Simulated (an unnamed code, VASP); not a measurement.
SnO: VASP beside the unnamed code

INCAR

```
  PREC = Accurate
  ENCUT = 520
  EDIFF = 1E-7
  ISMEAR = 0
  SIGMA = 0.15
  LREAL = False
  LASPH = True
  NELM = 60
  ALGO = Normal
  ISIF = 2
  LWAVE = False
  LCHARG = True
  GGA = PS
  IVDW = 12
  LELF = True
  LVHAR = True
  NBANDS = 28
```

Contents of KPOINTS:

```
Automatic mesh
0
Gamma
  12 12 10
```

Contents of POSCAR:

```
SnO
1.0
    3.8020000000      0.0000000000      0.0000000000
    0.0000000000      3.8020000000      0.0000000000
    0.0000000000      0.0000000000      4.8360000000
Sn O
2 2
Direct
    0.0000000000      0.5000000000      0.3315521092
    0.5000000000      0.0000000000      0.7615000000
    0.0000000000      0.0000000000      0.0000000000
    0.5000000000      0.5000000000      0.0000000000
```

Input for the unnamed code:

```yaml
crystal:
  lattice:
    - [3.802, 0.0, 0.0]
    - [0.0, 3.802, 0.0]
    - [0.0, 0.0, 4.836]
  atoms:
    - { symbol: Sn, position: [0.0, 0.5, 0.3315521092] }
    - { symbol: Sn, position: [0.5, 0.0, 0.7615] }
    - { symbol: O, position: [0.0, 0.0, 0.0] }
    - { symbol: O, position: [0.5, 0.5, 0.0] }
basis:
  ecutwfc: 420
kpoints:
  mp_grid: { grid: [12, 12, 10] }
hamiltonian:
  xc: pbesol
  dispersion: d3bj
scf:
  occupations: { method: gaussian, width: 0.15 }
output:
  forces: true
  stress: true
  eigenvalues: true
```

Alike in both runs: task single point; functional PBEsol; dispersion D3(BJ); k mesh 12 × 12 × 10; occupations gaussian, width 0.15 eV; no spin polarisation.

|  | VASP | unnamed code |
| --- | --- | --- |
| version | VASP 6.6.1 | unnamed code |
| potentials or method | VASP PAW PBE potentials, release 64 (Sn_d, O) | scalar-relativistic, plane waves, PAW |
| plane-wave cutoff (eV) | 520 | 420 |
| valence electrons in the cell | 40 | 40 |

VASP gave:

| Item | Value |
| --- | --- |
| gap on the k mesh at the Fermi level (eV) | none |
| pressure (GPa) | -11.9 |
| traceless stress, the component that is largest in VASP (GPa) | -8.15 |
| rms of the force components (eV/Å) | 1.281 |

Q: Which values does the unnamed code return?

A: gap on the k mesh at the Fermi level (eV): none; pressure (GPa): -12.0; traceless stress, the component that is largest in VASP (GPa): -8.16; rms of the force components (eV/Å): 1.296.

VASP's potentials were made for PBE, not for PBEsol. Atom by atom the forces differ by 0.021 eV/Å (rms over components). A gap of «none» marks a metal or a gap that the smearing closes.

How long it took:

- unnamed code: 12 s of wall time on 1 thread of an Intel Xeon 6975P-C (Granite Rapids), started by `dft run input.yaml --threads 1 --pin off --max-ram 2560MiB --backend cpu --events-out ev --progress --plain --runs-dir out`.

Each run was timed once on a shared host, so it is rough. A time includes anything else that the run computed. The unnamed code was a development build.
